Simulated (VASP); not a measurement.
# Ru (P6_3/mmc) in VASP: a series of runs

Ru is run at these levels: PBEsol; tasks: single point.

All numbers are computed with VASP 6.6.1; they aren't measurements. Logs are shortened: lines on timing, memory, paths and dates and some standing lists are left out, and cuts for length are marked.

## Step 1: The cell of the first run

The structure is hexagonal, space group P6_3/mmc (No. 194). Conventional cell: a = 2.688 Å, b = 2.688 Å, c = 4.253 Å, α = 90.00°, β = 90.00°, γ = 120.00°. Within 3.5 Å of Ru (site symmetry -6m2) lie 12 Ru at 2.63 to 2.69 Å.

## Step 2: Single point, PBEsol

Input file INCAR:

```
ALGO = Normal
EDIFF = 1E-6
ENCUT = 500
GGA = PS
GGA_COMPAT = F
ISIF = 2
ISMEAR = -1
LASPH = T
LCHARG = T
LELF = T
LREAL = F
LVHAR = T
LWAVE = F
NBANDS = 21
NELM = 120
PREC = Accurate
SIGMA = 0.05
```

Input file KPOINTS:

```
k-points
0
Gamma
  14 14 8
```

Input file POSCAR:

```
Ru
1.0
    2.6876397213      0.0000000000      0.0000000000
   -1.3438198606      2.3275642749      0.0000000000
    0.0000000000      0.0000000000      4.2531615502
Ru
2
Direct
    0.3333333333      0.6666666667      0.2500000000
    0.6666666667      0.3333333333      0.7500000000
```

Potentials or basis: VASP PAW PBE potentials, release 64 (Ru_pv).

On the command line:

```sh
$ cat potpaw_PBE.64/Ru_pv/POTCAR > POTCAR
$ mpirun -np 1 vasp_std > vasp.out
```

OUTCAR:

```text
EDIFF = 1E-6
   ENCUT = 500
   GGA = PS
   ISIF = 2
   ISMEAR = -1
   LASPH = T
   LREAL = F
   NELM = 120
   PREC = Accurate

 ion  position               nearest neighbor table
   1  0.333  0.667  0.250-   2 2.63   2 2.63   2 2.63   2 2.63   2 2.63   2 2.63
   2  0.667  0.333  0.750-   1 2.63   1 2.63   1 2.63   1 2.63   1 2.63   1 2.63

  LATTYP: Found a hexagonal cell.
 ALAT       =     2.6876397213
 C/A-ratio  =     1.5824894671

  Lattice vectors:

 A1 = (   2.6876397213,   0.0000000000,   0.0000000000)
 A2 = (  -1.3438198606,   2.3275642749,   0.0000000000)
 A3 = (   0.0000000000,   0.0000000000,   4.2531615502)

Analysis of symmetry for initial positions (statically):
=====================================================================
 Subroutine PRICEL returns:
 Original cell was already a primitive cell.

 Routine SETGRP: Setting up the symmetry group for a
 hexagonal supercell.

 Subroutine GETGRP returns: Found 24 space group operations
 (whereof 12 operations were pure point group operations)
 out of a pool of 24 trial point group operations.

The static configuration has the point symmetry D_3d.
 The point group associated with its full space group is D_6h.

Analysis of symmetry for dynamics (positions and initial velocities):
=====================================================================
 Subroutine PRICEL returns:
 Original cell was already a primitive cell.

 Routine SETGRP: Setting up the symmetry group for a
 hexagonal supercell.

 Subroutine GETGRP returns: Found 24 space group operations
 (whereof 12 operations were pure point group operations)
 out of a pool of 24 trial point group operations.

The dynamic configuration has the point symmetry D_3d.
 The point group associated with its full space group is D_6h.

 Subroutine INISYM returns: Found 24 space group operations
 (whereof 12 operations are pure point group operations),
 and found     1 'primitive' translations

----------------------------------------------------------------------------------------

                                     Primitive cell

  volume of cell :      26.6063

  direct lattice vectors                    reciprocal lattice vectors
     2.687639721  0.000000000  0.000000000     0.372073679  0.214816839  0.000000000
    -1.343819861  2.327564275  0.000000000     0.000000000  0.429633678  0.000000000
     0.000000000  0.000000000  4.253161550     0.000000000  0.000000000  0.235119214

  length of vectors
     2.687639721  2.687639721  4.253161550     0.429633678  0.429633678  0.235119214

  position of ions in fractional coordinates (direct lattice)
     0.333333333  0.666666667  0.250000000
     0.666666667  0.333333333  0.750000000

  ion indices of the primitive-cell ions
   primitive index   ion index
                 1           1
                 2           2

----------------------------------------------------------------------------------------

 KPOINTS: k-points

Automatic generation of k-mesh.
 Grid dimensions read from file:
 generate k-points for:   14   14    8

 Generating k-lattice:

  Cartesian coordinates                     Fractional coordinates (reciprocal lattice)
     0.026576691  0.015344060  0.000000000     0.071428571 -0.000000000  0.000000000
     0.000000000  0.030688120  0.000000000     0.000000000  0.071428571  0.000000000
     0.000000000  0.000000000  0.029389902     0.000000000  0.000000000  0.125000000

  Length of vectors
     0.030688120  0.030688120  0.029389902

  Shift w.r.t. Gamma in fractional coordinates (k-lattice)
     0.000000000  0.000000000  0.000000000

 Subroutine IBZKPT returns following result:
 ===========================================

 Found    120 irreducible k-points:

 Following reciprocal coordinates:
            Coordinates               Weight
  0.000000  0.000000  0.000000      1.000000
  0.071429  0.000000  0.000000      6.000000
  0.142857  0.000000  0.000000      6.000000
  0.214286  0.000000  0.000000      6.000000
  0.285714  0.000000  0.000000      6.000000
  0.357143  0.000000  0.000000      6.000000
[... 16 lines left out ...]
  0.285714  0.285714  0.000000      6.000000
  0.357143  0.285714  0.000000      6.000000
 [... further k-points ...]
   k-points           NKPTS =    120   k-points in BZ     NKDIM =    120   number of bands    NBANDS=     21
   number of dos      NEDOS =    301   number of ions     NIONS =      2
   total plane-waves  NPLWV =  12800
   dimension x,y,z NGX =    20 NGY =   20 NGZ =   32
   dimension x,y,z NGXF=    40 NGYF=   40 NGZF=   64
   ions per type =               2
   NGX,Y,Z   is equivalent  to a cutoff of  12.37, 12.37, 12.51 a.u.
   NGXF,Y,Z  is equivalent  to a cutoff of  24.74, 24.74, 25.02 a.u.
 SYSTEM =  unknown system
   PREC   = accura    normal or accurate (medium, high low for compatibility)
   ISTART =      0    job   : 0-new  1-cont  2-samecut
   ICHARG =      2    charge: 1-file 2-atom 10-const
   ISPIN  =      1    spin polarized calculation?
   LNONCOLLINEAR =      F non collinear calculations
   LSORBIT =      F    spin-orbit coupling
   LASPH  =      T    aspherical Exc in radial PAW
   ENCUT  =  500.0 eV  36.75 Ry    6.06 a.u.   4.90  4.90  7.75*2*pi/ulx,y,z
   NELM   =    120;   NELMIN=  2; NELMDL= -5     # of ELM steps
   EDIFF  = 0.1E-05   stopping-criterion for ELM
   LREAL  =      F    real-space projection
   EDIFFG = 0.1E-04   stopping-criterion for IOM
   NSW    =      0    number of steps for IOM
   IBRION =     -1    ionic relax: 0-MD 1-quasi-New 2-CG
   NFREE  =      0    steps in history (QN), initial steepest desc. (CG)
   ISIF   =      2    stress and relaxation
   ISYM   =      2    0-nonsym 1-usesym 2-fastsym
   POTIM  = 0.5000    time-step for ionic-motion
   TEBEG  =    0.0;   TEEND  =   0.0 temperature during run
   PSTRESS=    0.0 pullay stress
   NELECT =      28.0000    total number of electrons
   NUPDOWN=      -1.0000    fix difference up-down
   EMIN   =  10.00;   EMAX   =-10.00  energy-range for DOS
   EFERMI =   0.00;   METHOD = LEGACY
   ISMEAR =    -1;   SIGMA  =   0.05  broadening in eV -4-tet -1-fermi 0-gaus
   EFERMI_NEDOS =   21; number of points for ismear=-14 and -15
   IALGO  =     38    algorithm
   IMIX   =      4    mixing-type and parameters
     AMIX     =   0.40;   BMIX     =  1.00
     AMIX_MAG =   1.60;   BMIX_MAG =  1.00
  volume/ion in A,a.u.               =      13.30        89.77
  Fermi-wavevector in a.u.,A,eV,Ry     =   1.665198  3.146769 37.727398  2.772886
  Thomas-Fermi vector in A             =   2.751610
   LORBIT       =      0    0 simple, 1 ext, 2 COOP (PROOUT), +10 PAW based schemes
   GGA     = PS    functional components
   LHFCALC =     F    Hartree Fock is set to
   AEXX    =    0.0000 exact exchange contribution
   IVDW    =     0    specifies the selected vdW correction
   LEPSILON=     F    determine dielectric tensor
   LRPA    =     F    only Hartree local field effects (RPA)
 non-spin polarized calculation
  energy-cutoff  :      500.00
  volume of cell :       26.61
 maximum number of plane-waves:       695
 NGX is ok and might be reduce to    20

 number of electron      27.9999997 magnetization

 Free energy of the ion-electron system (eV)
  ---------------------------------------------------
  ext. energy  EPLUGINS =         0.00000000
  ---------------------------------------------------
  free energy    TOTEN  =       -20.34407179 eV

  energy without entropy =      -20.32789045  energy(sigma->0) =      -20.33598112

 E-fermi :  13.0677     XC(G=0): -14.4076

 val. band max:       13.0653004227   @ k =   0.0000   0.0000   0.3750
 cond. band min:      13.0709769696   @ k =   0.2857   0.1429   0.0000
 fundamental gap:      0.0056765470
 Fermi energy:        13.0676832595

 k-point     1 :       0.0000    0.0000    0.0000
  band No.  band energies     occupation
      1     -30.6119      2.00000
      2     -29.6030      2.00000
      3     -29.6030      2.00000
      4     -29.4208      2.00000
      5     -29.4208      2.00000
      6     -29.3822      2.00000
[... 13 lines left out ...]
     20      23.3256      0.00000
     21      23.6420      0.00000

 k-point     2 :       0.0714    0.0000    0.0000
  band No.  band energies     occupation
      1     -30.5932      2.00000
      2     -29.6430      2.00000
      3     -29.6165      2.00000
      4     -29.4626      2.00000
      5     -29.4263      2.00000
      6     -29.3908      2.00000
[... 13 lines left out ...]
     20      23.3256      0.00000
     21      23.6159      0.00000

 k-point     3 :       0.1429    0.0000    0.0000
  band No.  band energies     occupation
      1     -30.5389      2.00000
      2     -29.7551      2.00000
      3     -29.6533      2.00000
      4     -29.5777      2.00000
      5     -29.4422      2.00000
      6     -29.4168      2.00000
[... 13 lines left out ...]
     20      23.3256      0.00000
     21      23.5331      0.00000

 k-point     4 :       0.2143    0.0000    0.0000
  band No.  band energies     occupation
      1     -30.4545      2.00000
      2     -29.9170      2.00000
      3     -29.7394      2.00000
      4     -29.7047      2.00000
      5     -29.4669      2.00000
      6     -29.4603      2.00000
[... 13 lines left out ...]
     20      23.3254      0.00000
     21      23.4265      0.00000

 k-point     5 :       0.2857    0.0000    0.0000
  band No.  band energies     occupation
      1     -30.3492      2.00000
      2     -30.0966      2.00000
      3     -29.9127      2.00000
      4     -29.7596      2.00000
      5     -29.5201      2.00000
      6     -29.4958      2.00000
[... 13 lines left out ...]
     20      23.3250      0.00000
     21      23.3661      0.00000
[... 382 lines left out ...]
     20      23.3232      0.00000
     21      23.7237      0.00000

 k-point    22 :       0.3571    0.2143    0.0000
  band No.  band energies     occupation
      1     -30.3092      2.00000
      2     -30.1223      2.00000
      3     -30.0132      2.00000
      4     -29.9947      2.00000
      5     -29.7599      2.00000
      6     -29.7477      2.00000
[... 13 lines left out ...]
     20      23.3250      0.00000
     21      23.3352      0.00000

 k-point    23 :       0.2857    0.2857    0.0000
  band No.  band energies     occupation
      1     -30.2674      2.00000
      2     -30.1300      2.00000
      3     -29.9980      2.00000
      4     -29.9949      2.00000
      5     -29.8061      2.00000
      6     -29.7728      2.00000
[... 13 lines left out ...]
     20      23.3258      0.00000
     21      23.3279      0.00000

 k-point    24 :       0.3571    0.2857    0.0000
  band No.  band energies     occupation
      1     -30.2708      2.00000
      2     -30.0744      2.00000
      3     -30.0697      2.00000
      4     -29.9318      2.00000
      5     -29.8447      2.00000
      6     -29.8324      2.00000
[... 13 lines left out ...]
     20      23.3264      0.00000
     21      23.3270      0.00000

 [... further k-points ...]

------------------------ aborting loop because EDIFF is reached ----------------------------------------

  FORCE on cell =-STRESS in cart. coord.  units (eV):
  Direction    XX          YY          ZZ          XY          YZ          ZX
  --------------------------------------------------------------------------------------
  -------------------------------------------------------------------------------------
  Total        0.1777903      0.1777903     -0.0843854      0.0000000      0.0000000     -0.0000000
  in kB       10.7061671     10.7061671     -5.0815161      0.0000000      0.0000000     -0.0000000
  external PRESSURE =       5.4436061 kB  Pullay stress =       0.0000000 kB

 VOLUME and BASIS-vectors are now :
 -----------------------------------------------------------------------------
  energy-cutoff  :      500.00
  volume of cell :       26.61
      direct lattice vectors                 reciprocal lattice vectors
     2.687639721  0.000000000  0.000000000     0.372073679  0.214816839  0.000000000
    -1.343819861  2.327564275  0.000000000     0.000000000  0.429633678  0.000000000
     0.000000000  0.000000000  4.253161550     0.000000000  0.000000000  0.235119214

 POSITION                                       TOTAL-FORCE (eV/Angst)
 -----------------------------------------------------------------------------------
     -0.00000      1.55171      1.06329        -0.000000      0.000000      0.000000
      1.34382      0.77585      3.18987         0.000000     -0.000000      0.000000
 -----------------------------------------------------------------------------------
    total drift:                               -0.000000      0.000000     -0.000000

  FREE ENERGIE OF THE ION-ELECTRON SYSTEM (eV)
  ---------------------------------------------------
  free  energy   TOTEN  =       -20.3440717944 eV

  energy  without entropy=      -20.3278904532  energy(sigma->0) =      -20.33598112
```

It took 64 s on 1 thread of Intel Xeon (Emerald Rapids), shared host; peak memory 0.17 GiB.

Results:

```
Free energy            : -20.3441 eV
Pressure               : 0.5 GPa
Band gap on the k mesh : zero (bands 14 and 15 overlap by 3.25 eV)
```

Stress tensor (GPa, compression positive):
```
 1.07  0.00  0.00
 0.00  1.07  0.00
 0.00  0.00 -0.51
```

Levels at points of the mesh, in eV from the Fermi level:
| k point | band 12 | band 13 | band 14 | band 15 | band 16 | band 17 |
| --- | --- | --- | --- | --- | --- | --- |
| (0.00, 0.00, 0.00) | -1.97 | -1.97 | -1.43 | -1.43 | 1.24 | 1.24 |
| (0.50, 0.00, 0.00) | -1.86 | -1.57 | 1.50 | 1.93 | 2.01 | 4.18 |
| (0.00, 0.00, 0.50) | -2.85 | -2.80 | -2.80 | 0.58 | 0.58 | 0.58 |
| (0.50, 0.00, 0.50) | -1.09 | 0.45 | 0.45 | 1.76 | 1.76 | 3.45 |

Caveat: the PAW data sets were made with another functional, which shifts forces and pressure a little.

## Step 3: Single point, PBEsol

This run uses another cell than the first one, of 13.57 Å³/atom.

Input file INCAR:

```
PREC = Accurate ; ENCUT = 500
EDIFF = 1E-6 ; ISMEAR = -1
SIGMA = 0.05 ; LREAL = F
LASPH = T ; NELM = 120
ALGO = Normal ; ISIF = 2
LWAVE = F ; LCHARG = T
GGA = PS ; LELF = T
LVHAR = T ; NBANDS = 21
GGA_COMPAT = F
```

Input file KPOINTS:

```
Automatic mesh
0
Gamma
  14 14 8
```

Input file POSCAR:

```
Ru
1.0
    2.7058000000      0.0000000000      0.0000000000
   -1.3529000000      2.3432915376      0.0000000000
    0.0000000000      0.0000000000      4.2819000000
Ru
2
Direct
    0.3333333333      0.6666666667      0.2500000000
    0.6666666667      0.3333333333      0.7500000000
```

Potentials or basis: VASP PAW PBE potentials, release 64 (Ru_pv).

On the command line:

```sh
$ cat potpaw_PBE.64/Ru_pv/POTCAR > POTCAR
$ mpirun -np 1 vasp_std > vasp.out
```

Wall time 42 s (1 thread of Intel Xeon 8481C, shared host); peak memory 0.17 GiB.

The run converged. Its results:

* Free energy: -20.3344 eV
* Pressure: -6.2 GPa
* Band gap on the k mesh: zero (bands 14 and 15 overlap by 3.15 eV)

Stress tensor (GPa, compression positive):
```
-5.59  0.00  0.00
 0.00 -5.59  0.00
 0.00  0.00 -7.50
```

Levels at points of the mesh, in eV from the Fermi level:
| k point | band 10 | band 11 | band 12 | band 13 | band 14 | band 15 | band 16 | band 17 | band 18 | band 19 |
| --- | --- | --- | --- | --- | --- | --- | --- | --- | --- | --- |
| (0.00, 0.00, 0.00) | -2.60 | -2.43 | -1.91 | -1.91 | -1.38 | -1.38 | 1.20 | 1.20 | 1.24 | 10.17 |
| (0.50, 0.00, 0.00) | -3.02 | -2.08 | -1.82 | -1.53 | 1.45 | 1.87 | 1.94 | 4.06 | 6.10 | 10.27 |
| (0.00, 0.00, 0.50) | -2.76 | -2.76 | -2.76 | -2.74 | -2.74 | 0.56 | 0.56 | 0.56 | 0.56 | 10.28 |
| (0.50, 0.00, 0.50) | -4.54 | -1.05 | -1.05 | 0.44 | 0.44 | 1.70 | 1.70 | 3.37 | 3.37 | 10.25 |

Caveat: the cell stands under tension; the PAW data sets were made with another functional, which shifts forces and pressure a little.
